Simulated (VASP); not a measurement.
# PdPt (R-3m) in VASP: a series of runs

Runs on PdPt. Level: LDA. Tasks: single point.

All numbers are computed with VASP 6.6.1; they aren't measurements. Logs are shortened: lines on timing, memory, paths and dates and some standing lists are left out, and cuts for length are marked.

## Step 1: The cell of the first run

The structure is trigonal, space group R-3m (No. 166). Conventional cell: a = 2.767 Å, b = 2.767 Å, c = 13.681 Å, α = 90.00°, β = 90.00°, γ = 120.00°. Within 3.6 Å of Pd (site symmetry -3m) lie 6 Pd at 2.77 Å and 6 Pt at 2.78 Å. Within 3.6 Å of Pt (site symmetry -3m) lie 6 Pt at 2.77 Å and 6 Pd at 2.78 Å.

## Step 2: Single point, LDA

Contents of INCAR:

```
SYSTEM = PdPt
  ALGO = Normal
  EDIFF = 1E-6
  ENCUT = 520
  GGA = CA
  ISIF = 2
  ISMEAR = -1
  LASPH = .TRUE.
  LCHARG = .FALSE.
  LREAL = .FALSE.
  LWAVE = .FALSE.
  NBANDS = 17
  NELM = 80
  PREC = Accurate
  SIGMA = 0.03
```

Contents of KPOINTS:

```
k-points
0
G
  12 12 12
  0 0 0
```

Contents of POSCAR:

```
PdPt
1.0
    1.3834012978      0.7987071117      4.5603668681
   -1.3834012978      0.7987071117      4.5603668681
    0.0000000000     -1.5974142234      4.5603668681
Pd Pt
1 1
Direct
    0.0000000000      0.0000000000      0.0000000000
    0.5000000000      0.5000000000      0.5000000000
```

Potentials or basis: VASP PAW LDA potentials, release 64 (Pd, Pt).

Launch:

```console
> cat potpaw_LDA.64/Pd/POTCAR potpaw_LDA.64/Pt/POTCAR > POTCAR
> mpirun -np 1 vasp_std > vasp.out
```

OUTCAR:

```text
SYSTEM = PdPt
   EDIFF = 1E-6
   ENCUT = 520
   GGA = CA
   ISIF = 2
   ISMEAR = -1
   LASPH = .TRUE.
   LREAL = .FALSE.
   NELM = 80
   PREC = Accurate

 ion  position               nearest neighbor table
   1  0.000  0.000  0.000-   2 2.78   2 2.78   2 2.78   2 2.78   2 2.78   2 2.78
   2  0.500  0.500  0.500-   1 2.78   1 2.78   1 2.78   1 2.78   1 2.78   1 2.78

  LATTYP: Found a trigonal (rhomboedric) cell.
 ALAT       =     4.8320469961
 COS(alpha) =     0.8360678804

  Lattice vectors:

 A1 = (   1.3834012978,   0.7987071117,   4.5603668681)
 A2 = (  -1.3834012978,   0.7987071117,   4.5603668681)
 A3 = (   0.0000000000,  -1.5974142234,   4.5603668681)

Analysis of symmetry for initial positions (statically):
=====================================================================
 Subroutine PRICEL returns:
 Original cell was already a primitive cell.

 Routine SETGRP: Setting up the symmetry group for a
 trigonal (rhombohedral) supercell.

 Subroutine GETGRP returns: Found 12 space group operations
 (whereof 12 operations were pure point group operations)
 out of a pool of 12 trial point group operations.

The static configuration has the point symmetry D_3d.

Analysis of symmetry for dynamics (positions and initial velocities):
=====================================================================
 Subroutine PRICEL returns:
 Original cell was already a primitive cell.

 Routine SETGRP: Setting up the symmetry group for a
 trigonal (rhombohedral) supercell.

 Subroutine GETGRP returns: Found 12 space group operations
 (whereof 12 operations were pure point group operations)
 out of a pool of 12 trial point group operations.

The dynamic configuration has the point symmetry D_3d.

 Subroutine INISYM returns: Found 12 space group operations
 (whereof 12 operations are pure point group operations),
 and found     1 'primitive' translations

----------------------------------------------------------------------------------------

                                     Primitive cell

  volume of cell :      30.2334

  direct lattice vectors                    reciprocal lattice vectors
     1.383401298  0.798707112  4.560366868     0.361428026  0.208670568  0.073093535
    -1.383401298  0.798707112  4.560366868    -0.361428026  0.208670568  0.073093535
     0.000000000 -1.597414223  4.560366868     0.000000000 -0.417341136  0.073093535

  length of vectors
     4.832046996  4.832046996  4.832046996     0.423693626  0.423693626  0.423693626

  position of ions in fractional coordinates (direct lattice)
     0.000000000  0.000000000  0.000000000
     0.500000000  0.500000000  0.500000000

  ion indices of the primitive-cell ions
   primitive index   ion index
                 1           1
                 2           2

----------------------------------------------------------------------------------------

 KPOINTS: k-points

Automatic generation of k-mesh.
 Grid dimensions read from file:
 generate k-points for:   12   12   12

 Generating k-lattice:

  Cartesian coordinates                     Fractional coordinates (reciprocal lattice)
     0.030119002  0.017389214  0.006091128     0.083333333  0.000000000  0.000000000
    -0.030119002  0.017389214  0.006091128     0.000000000  0.083333333  0.000000000
     0.000000000 -0.034778428  0.006091128     0.000000000  0.000000000  0.083333333

  Length of vectors
     0.035307802  0.035307802  0.035307802

  Shift w.r.t. Gamma in fractional coordinates (k-lattice)
     0.000000000  0.000000000  0.000000000

 Subroutine IBZKPT returns following result:
 ===========================================

 Found    189 irreducible k-points:

 Following reciprocal coordinates:
            Coordinates               Weight
  0.000000  0.000000  0.000000      1.000000
  0.083333 -0.000000  0.000000      6.000000
  0.166667 -0.000000 -0.000000      6.000000
  0.250000 -0.000000 -0.000000      6.000000
  0.333333 -0.000000 -0.000000      6.000000
  0.416667 -0.000000  0.000000      6.000000
[... 16 lines left out ...]
  0.500000  0.166667 -0.000000     12.000000
 -0.416667  0.166667  0.000000     12.000000
 [... further k-points ...]
   k-points           NKPTS =    189   k-points in BZ     NKDIM =    189   number of bands    NBANDS=     17
   number of dos      NEDOS =    301   number of ions     NIONS =      2
   total plane-waves  NPLWV =  46656
   dimension x,y,z NGX =    36 NGY =   36 NGZ =   36
   dimension x,y,z NGXF=    72 NGYF=   72 NGZF=   72
   ions per type =               1   1
   NGX,Y,Z   is equivalent  to a cutoff of  12.39, 12.39, 12.39 a.u.
   NGXF,Y,Z  is equivalent  to a cutoff of  24.77, 24.77, 24.77 a.u.
 SYSTEM =  PdPt
   PREC   = accura    normal or accurate (medium, high low for compatibility)
   ISTART =      0    job   : 0-new  1-cont  2-samecut
   ICHARG =      2    charge: 1-file 2-atom 10-const
   ISPIN  =      1    spin polarized calculation?
   LNONCOLLINEAR =      F non collinear calculations
   LSORBIT =      F    spin-orbit coupling
   LASPH  =      T    aspherical Exc in radial PAW
   ENCUT  =  520.0 eV  38.22 Ry    6.18 a.u.   8.98  8.98  8.98*2*pi/ulx,y,z
   NELM   =     80;   NELMIN=  2; NELMDL= -5     # of ELM steps
   EDIFF  = 0.1E-05   stopping-criterion for ELM
   LREAL  =      F    real-space projection
   EDIFFG = 0.1E-04   stopping-criterion for IOM
   NSW    =      0    number of steps for IOM
   IBRION =     -1    ionic relax: 0-MD 1-quasi-New 2-CG
   NFREE  =      0    steps in history (QN), initial steepest desc. (CG)
   ISIF   =      2    stress and relaxation
   ISYM   =      2    0-nonsym 1-usesym 2-fastsym
   POTIM  = 0.5000    time-step for ionic-motion
   TEBEG  =    0.0;   TEEND  =   0.0 temperature during run
   PSTRESS=    0.0 pullay stress
   NELECT =      20.0000    total number of electrons
   NUPDOWN=      -1.0000    fix difference up-down
   EMIN   =  10.00;   EMAX   =-10.00  energy-range for DOS
   EFERMI =   0.00;   METHOD = LEGACY
   ISMEAR =    -1;   SIGMA  =   0.03  broadening in eV -4-tet -1-fermi 0-gaus
   EFERMI_NEDOS =   21; number of points for ismear=-14 and -15
   IALGO  =     38    algorithm
   IMIX   =      4    mixing-type and parameters
     AMIX     =   0.40;   BMIX     =  1.00
     AMIX_MAG =   1.60;   BMIX_MAG =  1.00
  volume/ion in A,a.u.               =      15.12       102.01
  Fermi-wavevector in a.u.,A,eV,Ry     =   1.426448  2.695596 27.684503  2.034754
  Thomas-Fermi vector in A             =   2.546724
   LORBIT       =      0    0 simple, 1 ext, 2 COOP (PROOUT), +10 PAW based schemes
   GGA     = CA    functional components
   LHFCALC =     F    Hartree Fock is set to
   AEXX    =    0.0000 exact exchange contribution
   IVDW    =     0    specifies the selected vdW correction
   LEPSILON=     F    determine dielectric tensor
   LRPA    =     F    only Hartree local field effects (RPA)
 non-spin polarized calculation
  energy-cutoff  :      520.00
  volume of cell :       30.23
 maximum number of plane-waves:       828
   NGX = 17   NGY = 17   NGZ = 17

 number of electron      19.9999999 magnetization

 Free energy of the ion-electron system (eV)
  ---------------------------------------------------
  ext. energy  EPLUGINS =         0.00000000
  ---------------------------------------------------
  free energy    TOTEN  =       -14.05047876 eV

  energy without entropy =      -14.03695591  energy(sigma->0) =      -14.04371734

 E-fermi :  10.1057     XC(G=0): -13.5269

 val. band max:       10.1046849691   @ k =  -0.2500   0.3333   0.2500
 cond. band min:      10.1059868052   @ k =   0.4167   0.4167   0.1667
 fundamental gap:      0.0013018360
 Fermi energy:        10.1056543196

 k-point     1 :       0.0000    0.0000    0.0000
  band No.  band energies     occupation
      1       1.2025      2.00000
      2       4.0408      2.00000
      3       6.5698      2.00000
      4       6.5698      2.00000
      5       6.8534      2.00000
      6       7.1120      2.00000
[... 9 lines left out ...]
     16      30.0282      0.00000
     17      30.0282      0.00000

 k-point     2 :       0.0833   -0.0000    0.0000
  band No.  band energies     occupation
      1       1.4559      2.00000
      2       4.2260      2.00000
      3       6.4292      2.00000
      4       6.7346      2.00000
      5       6.9169      2.00000
      6       7.0118      2.00000
[... 9 lines left out ...]
     16      29.0250      0.00000
     17      29.7980      0.00000

 k-point     3 :       0.1667   -0.0000   -0.0000
  band No.  band energies     occupation
      1       2.1698      2.00000
      2       4.7145      2.00000
      3       6.1038      2.00000
      4       6.6048      2.00000
      5       7.1705      2.00000
      6       7.2273      2.00000
[... 9 lines left out ...]
     16      27.8655      0.00000
     17      27.9978      0.00000

 k-point     4 :       0.2500   -0.0000   -0.0000
  band No.  band energies     occupation
      1       3.1598      2.00000
      2       5.1629      2.00000
      3       5.9644      2.00000
      4       6.1457      2.00000
      5       7.0168      2.00000
      6       7.3634      2.00000
[... 9 lines left out ...]
     16      27.9361      0.00000
     17      28.2579      0.00000

 k-point     5 :       0.3333   -0.0000   -0.0000
  band No.  band energies     occupation
      1       3.9298      2.00000
      2       5.2779      2.00000
      3       5.7443      2.00000
      4       6.0792      2.00000
      5       6.9669      2.00000
      6       7.0897      2.00000
[... 9 lines left out ...]
     16      27.0848      0.00000
     17      27.5588      0.00000

 k-point     6 :       0.4167   -0.0000    0.0000
  band No.  band energies     occupation
      1       4.0670      2.00000
      2       5.3916      2.00000
      3       5.5178      2.00000
      4       6.0645      2.00000
      5       6.9582      2.00000
      6       7.3473      2.00000
[... 9 lines left out ...]
     16      26.0421      0.00000
     17      26.3108      0.00000

 k-point     7 :       0.5000   -0.0000   -0.0000
  band No.  band energies     occupation
      1       4.0416      2.00000
      2       5.4031      2.00000
      3       5.4184      2.00000
      4       6.0414      2.00000
      5       7.1308      2.00000
      6       7.3930      2.00000
[... 9 lines left out ...]
     16      24.8469      0.00000
     17      25.6017      0.00000

 k-point     8 :       0.0833    0.0833    0.0000
  band No.  band energies     occupation
      1       1.4729      2.00000
      2       4.2286      2.00000
      3       6.4343      2.00000
      4       6.7398      2.00000
      5       6.9106      2.00000
      6       7.0232      2.00000
[... 9 lines left out ...]
     16      29.2734      0.00000
     17      29.5304      0.00000
[... 203 lines left out ...]
      1       2.2179      2.00000
      2       4.6710      2.00000
      3       6.1489      2.00000
      4       6.6530      2.00000
      5       7.1356      2.00000
      6       7.1478      2.00000
[... 9 lines left out ...]
     16      27.2963      0.00000
     17      28.1804      0.00000

 k-point    20 :       0.2500    0.1667    0.0000
  band No.  band energies     occupation
      1       2.8664      2.00000
      2       5.0004      2.00000
      3       5.9193      2.00000
      4       6.3019      2.00000
      5       7.0954      2.00000
      6       7.3147      2.00000
[... 9 lines left out ...]
     16      25.7866      0.00000
     17      27.5418      0.00000

 k-point    21 :       0.3333    0.1667   -0.0000
  band No.  band energies     occupation
      1       3.8052      2.00000
      2       5.4289      2.00000
      3       5.6823      2.00000
      4       5.8671      2.00000
      5       6.6979      2.00000
      6       7.1426      2.00000
[... 9 lines left out ...]
     16      24.9117      0.00000
     17      27.1494      0.00000

 k-point    22 :       0.4167    0.1667   -0.0000
  band No.  band energies     occupation
      1       4.7401      2.00000
      2       5.3275      2.00000
      3       5.5238      2.00000
      4       6.0694      2.00000
      5       6.4533      2.00000
      6       6.7387      2.00000
[... 9 lines left out ...]
     16      24.2768      0.00000
     17      25.1782      0.00000

 k-point    23 :       0.5000    0.1667   -0.0000
  band No.  band energies     occupation
      1       4.9091      2.00000
      2       5.3480      2.00000
      3       5.6607      2.00000
      4       6.0047      2.00000
      5       6.5013      2.00000
      6       6.7353      2.00000
[... 9 lines left out ...]
     16      23.1090      0.00000
     17      23.9790      0.00000

 k-point    24 :      -0.4167    0.1667    0.0000
  band No.  band energies     occupation
      1       4.7805      2.00000
      2       5.3370      2.00000
      3       5.8105      2.00000
      4       5.9929      2.00000
      5       6.6615      2.00000
      6       6.7636      2.00000
[... 9 lines left out ...]
     16      23.4755      0.00000
     17      23.7881      0.00000

 [... further k-points ...]

------------------------ aborting loop because EDIFF is reached ----------------------------------------

  FORCE on cell =-STRESS in cart. coord.  units (eV):
  Direction    XX          YY          ZZ          XY          YZ          ZX
  --------------------------------------------------------------------------------------
  -------------------------------------------------------------------------------------
  Total       -2.0521899     -2.0521899     -2.0298175      0.0000000      0.0000000      0.0000000
  in kB     -108.7530318   -108.7530319   -107.5674343      0.0000000      0.0000000      0.0000000
  external PRESSURE =    -108.3578327 kB  Pullay stress =       0.0000000 kB

 VOLUME and BASIS-vectors are now :
 -----------------------------------------------------------------------------
  energy-cutoff  :      520.00
  volume of cell :       30.23
      direct lattice vectors                 reciprocal lattice vectors
     1.383401298  0.798707112  4.560366868     0.361428026  0.208670568  0.073093535
    -1.383401298  0.798707112  4.560366868    -0.361428026  0.208670568  0.073093535
     0.000000000 -1.597414223  4.560366868     0.000000000 -0.417341136  0.073093535

 POSITION                                       TOTAL-FORCE (eV/Angst)
 -----------------------------------------------------------------------------------
      0.00000      0.00000      0.00000        -0.000000      0.000000     -0.000000
      0.00000      0.00000      6.84055         0.000000     -0.000000      0.000000
 -----------------------------------------------------------------------------------
    total drift:                                0.000000     -0.000000      0.000000

  FREE ENERGIE OF THE ION-ELECTRON SYSTEM (eV)
  ---------------------------------------------------
  free  energy   TOTEN  =       -14.0504787583 eV

  energy  without entropy=      -14.0369559120  energy(sigma->0) =      -14.04371734
```

Run time: 2.9 min. Hardware: 1 thread of Intel Xeon Platinum 8559C (Emerald Rapids), shared host; peak memory 0.25 GiB.

Results:

```yaml
Free_energy: -14.0505 eV
Pressure: -10.8 GPa
Band_gap_on_the_k_mesh: zero (bands 10 and 11 overlap by 1.55 eV)
```

Caveat: the cell stands under tension; spin-orbit coupling is left out, which moves the levels of the heavy elements.

## Step 3: Single point, LDA, collinear spin

Contents of INCAR:

```
  ALGO = Normal
  EDIFF = 1E-6
  ENCUT = 520
  GGA = CA
  ISIF = 2
  ISMEAR = -1
  ISPIN = 2
  LASPH = T
  LCHARG = T
  LELF = T
  LMAXMIX = 4
  LORBIT = 11
  LREAL = F
  LVHAR = T
  LWAVE = F
  MAGMOM = 0.6 0.6
  NBANDS = 21
  NELM = 150
  PREC = Accurate
  SIGMA = 0.03
```

Contents of KPOINTS:

```
k-points
0
Gamma
  12 12 12
```

POSCAR is that of step 2.

Potentials or basis: VASP PAW LDA potentials, release 64 (Pd, Pt).

Launch:

```console
> cat potpaw_LDA.64/Pd/POTCAR potpaw_LDA.64/Pt/POTCAR > POTCAR
> mpirun -np 1 vasp_std > vasp.out
```

Run time: 6.3 min. Hardware: 1 thread of Intel Xeon Platinum 8559C (Emerald Rapids), shared host; peak memory 0.32 GiB.

The run converged. Its results:

| Item | Value |
| --- | --- |
| Free energy | -14.0505 eV |
| Pressure | -10.8 GPa |
| Band gap on the k mesh | zero (filled and empty bands overlap) |
| Net moment | 0.00 μB per cell |
| Valence electrons inside the program's atomic spheres | Pd 9.45; Pt 9.22 |

Stress tensor (GPa, compression positive):
```
-10.85   0.00   0.00
  0.00 -10.85   0.00
  0.00   0.00 -10.75
```

Levels at points of the mesh, in eV from the Fermi level:
Spin up:
```csv
k point,band 7,band 8,band 9,band 10,band 11,band 12,band 13,band 14
"(0.00, 0.00, 0.00)",-2.99,-1.37,-1.37,0.01,0.01,0.21,6.41,15.08
"(0.50, 0.00, 0.00)",-1.84,-1.77,-0.01,0.34,2.97,3.60,8.14,8.30
"(0.50, 0.50, 0.00)",-0.05,0.07,0.27,0.41,0.45,2.56,6.22,10.08
"(0.50, 0.50, 0.50)",-2.61,-2.61,-1.23,-1.23,-1.11,-1.11,13.23,14.09
```
Spin down:
```
           k point  band 6  band 7  band 8  band 9  band 10  band 11  band 12  band 13  band 14  band 15
(0.00, 0.00, 0.00)   -2.99   -2.99   -1.37   -1.37     0.01     0.01     0.21     6.41    15.08    16.12
(0.50, 0.00, 0.00)   -2.71   -1.84   -1.77   -0.01     0.34     2.97     3.60     8.14     8.30    13.57
(0.50, 0.50, 0.00)   -0.08   -0.05    0.07    0.27     0.41     0.45     2.56     6.22    10.08    12.02
(0.50, 0.50, 0.50)   -3.25   -2.61   -2.61   -1.23    -1.23    -1.11    -1.11    13.23    14.09    16.24
```

Caveat: the cell stands under tension; spin-orbit coupling is left out, which moves the levels of the heavy elements.

## Step 4: Single point, LDA, collinear spin

Contents of INCAR:

```
SYSTEM = PdPt
  ALGO = Normal
  EDIFF = 1E-7
  ENCUT = 520
  GGA = CA
  ISIF = 2
  ISMEAR = -1
  ISPIN = 2
  LASPH = .True.
  LCHARG = .True.
  LELF = .True.
  LMAXMIX = 4
  LORBIT = 11
  LREAL = .False.
  LVHAR = .True.
  LWAVE = .False.
  MAGMOM = 0.4 0.4
  NBANDS = 21
  NELM = 150
  NUPDOWN = 0.8
  PREC = Accurate
  SIGMA = 0.03
```

Contents of KPOINTS:

```
k-points
0
Gamma
  12 12 12
  0 0 0
```

POSCAR is that of step 3.

Launch:

```console
> cat potpaw_LDA.64/Pd/POTCAR potpaw_LDA.64/Pt/POTCAR > POTCAR
> mpirun -np 1 vasp_std > vasp.out
```

It took 6.3 min on 1 thread of Intel Xeon Platinum 8559C (Emerald Rapids), shared host; peak memory 0.32 GiB.

Results (log left out):

```
Free energy                                           : -14.0201 eV
Pressure                                              : -10.1 GPa
Net moment                                            : 0.80 μB per cell
Site moments                                          : Pd +0.41; Pt +0.38 μB
Valence electrons inside the program's atomic spheres : Pd 9.45; Pt 9.23
```

Stress tensor (GPa, compression positive):
```
 -9.92   0.00   0.00
  0.00  -9.92   0.00
  0.00   0.00 -10.31
```

Caveat: the cell stands under tension; spin-orbit coupling is left out, which moves the levels of the heavy elements; the total moment is fixed, so each spin has its own Fermi level and the state may be an excited one.

## Step 5: Summary

```tsv
spin	fixed moment (μB)	gap on the mesh (eV)	pressure (GPa)	moment (μB)
off	-	none	-10.8	-
collinear	-	none	-10.8	0.00
collinear	0.8	-	-10.1	0.80
```

Alike in all rows: task single point; level LDA; potentials or basis VASP PAW LDA potentials, release 64 (Pd, Pt); cell as given; k mesh 12 × 12 × 12; cutoff (eV) 520; smearing fermi-dirac 0.03 eV.

Caveats: the cell stands under tension; spin-orbit coupling is left out, which moves the levels of the heavy elements; the total moment is fixed, so each spin has its own Fermi level and the state may be an excited one (at least some runs).

Absolute energies hang on the potentials; compare differences alone.
